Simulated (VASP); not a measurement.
# Ti3Pt (P4/mmm) in VASP: further runs

Ti3Pt is run at these levels: PBE; tasks: single point, relaxation of cell and atoms.

Everything below comes from runs of VASP 6.6.1. Logs are shortened: lines on timing, memory, paths and dates and some standing lists are left out, and cuts for length are marked.

## (1) The cell of the first run

Symmetry: P4/mmm, No. 123, tetragonal system. The conventional cell has a = 3.159 Å, b = 3.159 Å, c = 6.555 Å, α = 90.00°, β = 90.00°, γ = 90.00°. Ti (site symmetry 4mm) has 4 Pt at 2.74 Å and 10 Ti at 2.80 to 3.38 Å within 3.6 Å. Ti (site symmetry 4/mmm) has 12 Ti at 2.80 to 3.16 Å and 2 Pt at 3.28 Å within 3.7 Å. Pt (site symmetry 4/mmm) has 10 Ti at 2.74 to 3.28 Å and 4 Pt at 3.16 Å within 3.6 Å.

The cell was generated, and may not be a known phase.

## (2) Single point, PBE

File INCAR:

```
ALGO = Normal ; EDIFF = 1E-6
ENCUT = 520 ; GGA = PE
ISIF = 2 ; ISMEAR = 0
LASPH = T ; LCHARG = F
LREAL = F ; LWAVE = F
NBANDS = 31 ; NELM = 100
PREC = Accurate ; SIGMA = 0.1
```

File KPOINTS:

```
k-points
0
Gamma
  16 16 6
```

File POSCAR:

```
Ti3Pt
1.0
    3.1591704641      0.0000000000      0.0000000000
    0.0000000000      3.1591704641      0.0000000000
    0.0000000000      0.0000000000      6.5550382364
Ti Pt
3 1
Direct
    0.5000000000      0.5000000000      0.7576060591
    0.0000000000      0.0000000000      0.5000000000
    0.5000000000      0.5000000000      0.2423939409
    0.0000000000      0.0000000000      0.0000000000
```

Potentials or basis: VASP PAW PBE potentials, release 64 (Ti_sv, Pt).

On the command line:

```sh
> cat potpaw_PBE.64/Ti_sv/POTCAR potpaw_PBE.64/Pt/POTCAR > POTCAR
> mpirun -np 1 vasp_std > vasp.out
```

OUTCAR:

```text
EDIFF = 1E-6
   ENCUT = 520
   GGA = PE
   ISIF = 2
   ISMEAR = 0
   LASPH = T
   LREAL = F
   NELM = 100
   PREC = Accurate

 ion  position               nearest neighbor table
   1  0.500  0.500  0.758-   4 2.74   4 2.74   4 2.74   4 2.74   2 2.80   2 2.80   2 2.80   2 2.80

   2  0.000  0.000  0.500-   1 2.80   3 2.80   1 2.80   3 2.80   1 2.80   3 2.80   1 2.80   3 2.80

   3  0.500  0.500  0.242-   4 2.74   4 2.74   4 2.74   4 2.74   2 2.80   2 2.80   2 2.80   2 2.80

   4  0.000  0.000  0.000-   1 2.74   3 2.74   1 2.74   3 2.74   1 2.74   3 2.74   1 2.74   3 2.74

  LATTYP: Found a simple tetragonal cell.
 ALAT       =     3.1591704641
 C/A-ratio  =     2.0749238798

  Lattice vectors:

 A1 = (   3.1591704641,   0.0000000000,   0.0000000000)
 A2 = (   0.0000000000,   3.1591704641,   0.0000000000)
 A3 = (   0.0000000000,   0.0000000000,   6.5550382364)

Analysis of symmetry for initial positions (statically):
=====================================================================
 Subroutine PRICEL returns:
 Original cell was already a primitive cell.

 Routine SETGRP: Setting up the symmetry group for a
 simple tetragonal supercell.

 Subroutine GETGRP returns: Found 16 space group operations
 (whereof 16 operations were pure point group operations)
 out of a pool of 16 trial point group operations.

The static configuration has the point symmetry D_4h.

Analysis of symmetry for dynamics (positions and initial velocities):
=====================================================================
 Subroutine PRICEL returns:
 Original cell was already a primitive cell.

 Routine SETGRP: Setting up the symmetry group for a
 simple tetragonal supercell.

 Subroutine GETGRP returns: Found 16 space group operations
 (whereof 16 operations were pure point group operations)
 out of a pool of 16 trial point group operations.

The dynamic configuration has the point symmetry D_4h.

 Subroutine INISYM returns: Found 16 space group operations
 (whereof 16 operations are pure point group operations),
 and found     1 'primitive' translations

----------------------------------------------------------------------------------------

                                     Primitive cell

  volume of cell :      65.4216

  direct lattice vectors                    reciprocal lattice vectors
     3.159170464  0.000000000  0.000000000     0.316538791  0.000000000  0.000000000
     0.000000000  3.159170464  0.000000000     0.000000000  0.316538791  0.000000000
     0.000000000  0.000000000  6.555038236     0.000000000  0.000000000  0.152554411

  length of vectors
     3.159170464  3.159170464  6.555038236     0.316538791  0.316538791  0.152554411

  position of ions in fractional coordinates (direct lattice)
     0.500000000  0.500000000  0.757606059
     0.000000000  0.000000000  0.500000000
     0.500000000  0.500000000  0.242393941
     0.000000000  0.000000000  0.000000000

  ion indices of the primitive-cell ions
   primitive index   ion index
                 1           1
                 2           2
                 3           3
                 4           4

----------------------------------------------------------------------------------------

 KPOINTS: k-points

Automatic generation of k-mesh.
 Grid dimensions read from file:
 generate k-points for:   16   16    6

 Generating k-lattice:

  Cartesian coordinates                     Fractional coordinates (reciprocal lattice)
     0.019783674  0.000000000  0.000000000     0.062500000  0.000000000  0.000000000
     0.000000000  0.019783674  0.000000000     0.000000000  0.062500000  0.000000000
     0.000000000  0.000000000  0.025425735     0.000000000  0.000000000  0.166666667

  Length of vectors
     0.019783674  0.019783674  0.025425735

  Shift w.r.t. Gamma in fractional coordinates (k-lattice)
     0.000000000  0.000000000  0.000000000

 Subroutine IBZKPT returns following result:
 ===========================================

 Found    180 irreducible k-points:

 Following reciprocal coordinates:
            Coordinates               Weight
  0.000000  0.000000  0.000000      1.000000
  0.062500  0.000000  0.000000      4.000000
  0.125000  0.000000  0.000000      4.000000
  0.187500  0.000000  0.000000      4.000000
  0.250000  0.000000  0.000000      4.000000
  0.312500  0.000000  0.000000      4.000000
[... 16 lines left out ...]
  0.437500  0.125000  0.000000      8.000000
  0.500000  0.125000  0.000000      4.000000
 [... further k-points ...]
   k-points           NKPTS =    180   k-points in BZ     NKDIM =    180   number of bands    NBANDS=     31
   number of dos      NEDOS =    301   number of ions     NIONS =      4
   total plane-waves  NPLWV =  28800
   dimension x,y,z NGX =    24 NGY =   24 NGZ =   50
   dimension x,y,z NGXF=    48 NGYF=   48 NGZF=  100
   ions per type =               3   1
   NGX,Y,Z   is equivalent  to a cutoff of  12.63, 12.63, 12.68 a.u.
   NGXF,Y,Z  is equivalent  to a cutoff of  25.26, 25.26, 25.36 a.u.
 SYSTEM =  unknown system
   PREC   = accura    normal or accurate (medium, high low for compatibility)
   ISTART =      0    job   : 0-new  1-cont  2-samecut
   ICHARG =      2    charge: 1-file 2-atom 10-const
   ISPIN  =      1    spin polarized calculation?
   LNONCOLLINEAR =      F non collinear calculations
   LSORBIT =      F    spin-orbit coupling
   LASPH  =      T    aspherical Exc in radial PAW
   ENCUT  =  520.0 eV  38.22 Ry    6.18 a.u.   5.87  5.87 12.19*2*pi/ulx,y,z
   NELM   =    100;   NELMIN=  2; NELMDL= -5     # of ELM steps
   EDIFF  = 0.1E-05   stopping-criterion for ELM
   LREAL  =      F    real-space projection
   EDIFFG = 0.1E-04   stopping-criterion for IOM
   NSW    =      0    number of steps for IOM
   IBRION =     -1    ionic relax: 0-MD 1-quasi-New 2-CG
   NFREE  =      0    steps in history (QN), initial steepest desc. (CG)
   ISIF   =      2    stress and relaxation
   ISYM   =      2    0-nonsym 1-usesym 2-fastsym
   POTIM  = 0.5000    time-step for ionic-motion
   TEBEG  =    0.0;   TEEND  =   0.0 temperature during run
   PSTRESS=    0.0 pullay stress
   NELECT =      46.0000    total number of electrons
   NUPDOWN=      -1.0000    fix difference up-down
   EMIN   =  10.00;   EMAX   =-10.00  energy-range for DOS
   EFERMI =   0.00;   METHOD = LEGACY
   ISMEAR =     0;   SIGMA  =   0.10  broadening in eV -4-tet -1-fermi 0-gaus
   EFERMI_NEDOS =   21; number of points for ismear=-14 and -15
   IALGO  =     38    algorithm
   IMIX   =      4    mixing-type and parameters
     AMIX     =   0.40;   BMIX     =  1.00
     AMIX_MAG =   1.60;   BMIX_MAG =  1.00
  volume/ion in A,a.u.               =      16.36       110.37
  Fermi-wavevector in a.u.,A,eV,Ry     =   1.455751  2.750970 28.833602  2.119210
  Thomas-Fermi vector in A             =   2.572749
   LORBIT       =      0    0 simple, 1 ext, 2 COOP (PROOUT), +10 PAW based schemes
   GGA     = PE    functional components
   LHFCALC =     F    Hartree Fock is set to
   AEXX    =    0.0000 exact exchange contribution
   IVDW    =     0    specifies the selected vdW correction
   LEPSILON=     F    determine dielectric tensor
   LRPA    =     F    only Hartree local field effects (RPA)
 non-spin polarized calculation
 Gauss-broadening in eV      SIGMA  =   0.10
  energy-cutoff  :      520.00
  volume of cell :       65.42
 maximum number of plane-waves:      1792
 NGX is ok and might be reduce to    24
   NGX = 11   NGY = 11   NGZ = 25

 number of electron      45.9999989 magnetization

 Free energy of the ion-electron system (eV)
  ---------------------------------------------------
  ext. energy  EPLUGINS =         0.00000000
  ---------------------------------------------------
  free energy    TOTEN  =       -31.66023607 eV

  energy without entropy =      -31.64043520  energy(sigma->0) =      -31.65033563

 E-fermi :   9.2678     XC(G=0): -12.0931

 val. band max:        9.2649514367   @ k =   0.1250   0.0625   0.3333
 cond. band min:       9.2681641288   @ k =   0.4375   0.1250   0.5000
 fundamental gap:      0.0032126921
 Fermi energy:         9.2678104051

 k-point     1 :       0.0000    0.0000    0.0000
  band No.  band energies     occupation
      1     -47.5908      2.00000
      2     -47.5656      2.00000
      3     -47.0543      2.00000
      4     -23.9097      2.00000
      5     -23.8569      2.00000
      6     -23.7845      2.00000
[... 23 lines left out ...]
     30      11.3970      0.00000
     31      12.1449      0.00000

 k-point     2 :       0.0625    0.0000    0.0000
  band No.  band energies     occupation
      1     -47.5897      2.00000
      2     -47.5651      2.00000
      3     -47.0542      2.00000
      4     -23.9136      2.00000
      5     -23.8570      2.00000
      6     -23.7876      2.00000
[... 23 lines left out ...]
     30      11.4716      0.00000
     31      12.1378      0.00000

 k-point     3 :       0.1250    0.0000    0.0000
  band No.  band energies     occupation
      1     -47.5865      2.00000
      2     -47.5635      2.00000
      3     -47.0541      2.00000
      4     -23.9247      2.00000
      5     -23.8594      2.00000
      6     -23.7970      2.00000
[... 23 lines left out ...]
     30      11.6376      0.00000
     31      12.1441      0.00000

 k-point     4 :       0.1875    0.0000    0.0000
  band No.  band energies     occupation
      1     -47.5816      2.00000
      2     -47.5612      2.00000
      3     -47.0540      2.00000
      4     -23.9405      2.00000
      5     -23.8712      2.00000
      6     -23.8129      2.00000
[... 23 lines left out ...]
     30      11.7274      0.00000
     31      11.7826      0.00000

 k-point     5 :       0.2500    0.0000    0.0000
  band No.  band energies     occupation
      1     -47.5759      2.00000
      2     -47.5584      2.00000
      3     -47.0539      2.00000
      4     -23.9579      2.00000
      5     -23.8983      2.00000
      6     -23.8345      2.00000
[... 23 lines left out ...]
     30      11.3711      0.00000
     31      11.7997      0.00000
[... 542 lines left out ...]
     30      11.3716      0.00000
     31      11.9418      0.00000

 k-point    22 :       0.3750    0.1250    0.0000
  band No.  band energies     occupation
      1     -47.5628      2.00000
      2     -47.5511      2.00000
      3     -47.0519      2.00000
      4     -23.9740      2.00000
      5     -23.9502      2.00000
      6     -23.8948      2.00000
[... 23 lines left out ...]
     30      11.3109      0.00000
     31      11.8917      0.00000

 k-point    23 :       0.4375    0.1250    0.0000
  band No.  band energies     occupation
      1     -47.5598      2.00000
      2     -47.5495      2.00000
      3     -47.0516      2.00000
      4     -23.9800      2.00000
      5     -23.9705      2.00000
      6     -23.9128      2.00000
[... 23 lines left out ...]
     30      11.2836      0.00000
     31      11.8043      0.00000

 k-point    24 :       0.5000    0.1250    0.0000
  band No.  band energies     occupation
      1     -47.5587      2.00000
      2     -47.5489      2.00000
      3     -47.0515      2.00000
      4     -23.9817      2.00000
      5     -23.9776      2.00000
      6     -23.9198      2.00000
[... 23 lines left out ...]
     30      11.2610      0.00000
     31      11.7493      0.00000

 [... further k-points ...]
[... 5 lines left out ...]
  --------------------------------------------------------------------------------------
  -------------------------------------------------------------------------------------
  Total       -0.0816325     -0.0816325     -0.0882341      0.0000000      0.0000000      0.0000000
  in kB       -1.9991816     -1.9991816     -2.1608547      0.0000000      0.0000000      0.0000000
  external PRESSURE =      -2.0530727 kB  Pullay stress =       0.0000000 kB

 VOLUME and BASIS-vectors are now :
 -----------------------------------------------------------------------------
  energy-cutoff  :      520.00
  volume of cell :       65.42
      direct lattice vectors                 reciprocal lattice vectors
     3.159170464  0.000000000  0.000000000     0.316538791  0.000000000  0.000000000
     0.000000000  3.159170464  0.000000000     0.000000000  0.316538791  0.000000000
     0.000000000  0.000000000  6.555038236     0.000000000  0.000000000  0.152554411

 POSITION                                       TOTAL-FORCE (eV/Angst)
 -----------------------------------------------------------------------------------
      1.57959      1.57959      4.96614         0.000000     -0.000000      0.000295
      0.00000      0.00000      3.27752        -0.000000     -0.000000      0.000000
      1.57959      1.57959      1.58890        -0.000000      0.000000     -0.000295
      0.00000      0.00000      0.00000        -0.000000     -0.000000      0.000000
 -----------------------------------------------------------------------------------
    total drift:                                0.000000     -0.000000     -0.000000

  FREE ENERGIE OF THE ION-ELECTRON SYSTEM (eV)
  ---------------------------------------------------
  free  energy   TOTEN  =       -31.6602360704 eV

  energy  without entropy=      -31.6404351986  energy(sigma->0) =      -31.65033563
```

It took 5.2 min on 1 thread of Intel Xeon Platinum 8488C (Sapphire Rapids), shared host; peak memory 0.41 GiB.

Results:

```
Free energy            : -31.6602 eV
Pressure               : -0.2 GPa
Band gap on the k mesh : zero (bands 23 and 24 overlap by 1.58 eV)
```

Caveat: spin-orbit coupling is left out, which moves the levels of the heavy elements.

## (3) Relaxation of cell and atoms, PBE

This run uses another cell than the first one, of 16.47 Å³/atom.

File INCAR:

```
SYSTEM = Ti3Pt
  PREC = Accurate
  ENCUT = 600
  EDIFF = 1E-7
  ISMEAR = 0
  SIGMA = 0.1
  LREAL = .FALSE.
  LASPH = .TRUE.
  NELM = 100
  ALGO = Normal
  ISIF = 3
  LWAVE = .FALSE.
  LCHARG = .FALSE.
  GGA = PE
  IBRION = 2
  NSW = 100
  EDIFFG = -0.01
```

File KPOINTS:

```
regular mesh
0
G
  16 16 6
  0 0 0
```

File POSCAR:

```
Ti3Pt
1.0
    2.8714424955      0.0000000000      0.0000000000
    0.0000000000      2.8714424955      0.0000000000
    0.0000000000      0.0000000000      7.9883042911
Ti Pt
3 1
Direct
    0.5000000000      0.5000000000      0.7598246183
    0.0000000000      0.0000000000      0.5000000000
    0.5000000000      0.5000000000      0.2401753817
    0.0000000000      0.0000000000      0.0000000000
```

Potentials or basis: VASP PAW PBE potentials, release 64 (Ti_sv, Pt).

On the command line:

```sh
> cat potpaw_PBE.64/Ti_sv/POTCAR potpaw_PBE.64/Pt/POTCAR > POTCAR
> mpirun -np 1 vasp_std > vasp.out
```

It took 29 min on 1 thread of Intel Xeon Platinum 8488C (Sapphire Rapids), shared host; peak memory 0.48 GiB.

The run converged. Its results:

| Item | Value |
| --- | --- |
| Free energy | -31.4508 eV |
| Relaxed volume | 16.47 Å³/atom |
| Relaxed cell | a = 2.921 Å, b = 2.921 Å, c = 7.724 Å, α = 90.00°, β = 90.00°, γ = 90.00° |
| Space group after relaxing (to 0.1 Å) | P4/mmm (No. 123) |
| Energy gained by relaxing | 3.0 meV/atom |
| Ionic steps | 11 |
| Pressure after relaxing | 0.0 GPa |
| Band gap on the k mesh | zero (bands 23 and 24 overlap by 0.79 eV) |

Step by step:
```tsv
step	energy change (eV)	largest force (eV/Å)	pressure (GPa)	volume (Å³)
1	0.0000	0.0047	0.02	65.87
2	-0.0063	0.0161	0.03	65.89
3	-0.0106	0.0416	0.04	65.91
4	-0.0113	0.0516	0.05	65.91
5	-0.0115	0.0573	0.05	65.91
6	-0.0115	0.0598	0.06	65.91
7	-0.0116	0.0617	0.06	65.91
8	-0.0118	0.0061	-0.24	66.01
9	-0.0118	0.0125	-0.22	66.00
10	-0.0119	0.0116	0.16	65.80
11	-0.0119	0.0008	0.00	65.89
```

Final structure:
```xyz
4
Lattice="2.9206 0.0000 0.0000 0.0000 2.9206 0.0000 0.0000 0.0000 7.7238" Properties=species:S:1:pos:R:3 pbc="T T T"
Ti    1.4603    1.4603    5.8635
Ti    0.0000    0.0000    3.8619
Ti    1.4603    1.4603    1.8603
Pt    0.0000    0.0000    0.0000
```

Levels at points of the mesh, in eV from the Fermi level:
```tsv
k point	band 21	band 22	band 23	band 24	band 25	band 26
(0.00, 0.00, 0.00)	-1.21	-0.72	-0.30	0.77	1.37	1.37
(0.50, 0.00, 0.00)	-0.37	-0.24	0.44	0.45	0.52	0.69
(0.50, 0.50, 0.00)	-0.89	-0.89	-0.53	-0.21	2.21	2.28
(0.00, 0.00, 0.50)	-1.45	-0.26	0.23	0.53	1.06	1.06
(0.50, 0.00, 0.50)	-0.56	-0.27	-0.13	0.24	0.60	0.75
(0.50, 0.50, 0.50)	-0.53	0.27	0.56	0.56	0.58	0.58
```

Caveat: spin-orbit coupling is left out, which moves the levels of the heavy elements.
